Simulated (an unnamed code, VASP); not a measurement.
# CoSbH4: VASP beside the unnamed code

```xyz
6
Lattice="2.4802 -2.8462 0.0000 2.4802 2.8462 0.0000 0.0000 0.0000 4.6767" Properties=species:S:1:pos:R:3 pbc="T T T"
Co    2.4802    0.0000    2.3383
Sb    0.0000    0.0000    2.3383
H     2.4802    0.9707    3.5424
H     2.4802   -0.9707    3.5424
H     2.4802    0.9707    1.1343
H     2.4802   -0.9707    1.1343
```

Alike in both runs: functional PBE; k mesh 8 × 8 × 8; occupations gaussian, width 0.1 eV; no spin polarisation.

The unnamed code relaxed the structure, and its values are those at the end. VASP's run is a single point on that final structure, the one shown.

```csv
,VASP,unnamed code
version,VASP 6.6.1,unnamed code
potentials or method,"VASP PAW PBE potentials, release 64 (Co_sv, Sb_d_GW, H)","scalar-relativistic, plane waves, PAW"
plane-wave cutoff (eV),690,420
valence electrons in the cell,36,36
```

```csv
,VASP,unnamed code,unnamed code less VASP
gap on the k mesh at the Fermi level (eV),none,none,-
pressure (GPa),-0.2,0.0,+0.25
```

A gap of «none» marks a metal or a gap that the smearing closes. With one functional, cell and mesh, what is left measures potentials, basis and numerics.

Neither program's run includes spin-orbit coupling.

Time and hardware:

- unnamed code: 177 s of wall time on 1 thread of an Intel Xeon at 2.7 GHz, started by `dft run input.yaml --threads 1 --pin off --max-ram 2560MiB --backend cpu --events-out ev --progress --plain --runs-dir out`.

Each time is that of a single run on a host shared with other jobs, which can slow it. The unnamed code's time covers its whole relaxation, of 12 steps. The unnamed code was a development build.
